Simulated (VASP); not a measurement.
Set up this calculation in VASP 6.6.1, as the native input.

| Item | Value |
| --- | --- |
| Task | single point |
| Functional | PBE |
| Potentials or basis | VASP PAW PBE potentials, release 64 (Be, Se) |
| Cutoff | 600 eV |
| k mesh | 4 × 4 × 4 |
| Occupations | gaussian, width 0.2 eV |
| Spin | no spin polarisation |
| Dipole correction | no |
| Further INCAR settings | ALGO = Normal; EDIFF = 1e-06; NBANDS = 24 |

The structure of Be3Se4 lies in POSCAR:

```
Be3Se4
1.0
    0.0000000000      4.9069565059      4.9069565059
    4.9069565059      0.0000000000      4.9069565059
    4.9069565059      4.9069565059      0.0000000000
Be Se
3 4
Direct
    0.2500000000      0.2500000000      0.2500000000
    0.5000000000      0.5000000000      0.5000000000
    0.7500000000      0.7500000000      0.7500000000
    0.6247313321      0.6247313321      0.6247313321
    0.6247313321      0.6247313321      0.1258060036
    0.6247313321      0.1258060036      0.6247313321
    0.1258060036      0.6247313321      0.6247313321
```

The cell was generated, and may not be a known phase.

The input as run:

INCAR

```
SYSTEM = Be3Se4
  ALGO = Normal
  EDIFF = 1E-6
  ENCUT = 600
  GGA = PE
  GGA_COMPAT = .FALSE.
  ISIF = 2
  ISMEAR = 0
  LASPH = .TRUE.
  LCHARG = .FALSE.
  LREAL = .FALSE.
  LWAVE = .FALSE.
  NBANDS = 24
  NELM = 120
  PREC = Accurate
  SIGMA = 0.2
```

KPOINTS

```
k-points
0
G
  4 4 4
  0 0 0
```

Potentials or basis: VASP PAW PBE potentials, release 64 (Be, Se).

Launch:

```sh
$ cat potpaw_PBE.64/Be/POTCAR potpaw_PBE.64/Se/POTCAR > POTCAR
$ mpirun -np 1 vasp_std > vasp.out
```

It gave:

* Pressure: 0.2 GPa
* Band gap on the k mesh: zero (bands 15 and 16 overlap by 0.74 eV)

Caveat: semilocal functionals underestimate gaps, and a narrow one can read as zero.

Run time: 79 s on 1 thread of Intel(R) Xeon(R) Processor (Emerald Rapids) (shared host), peak memory 0.43 GiB.
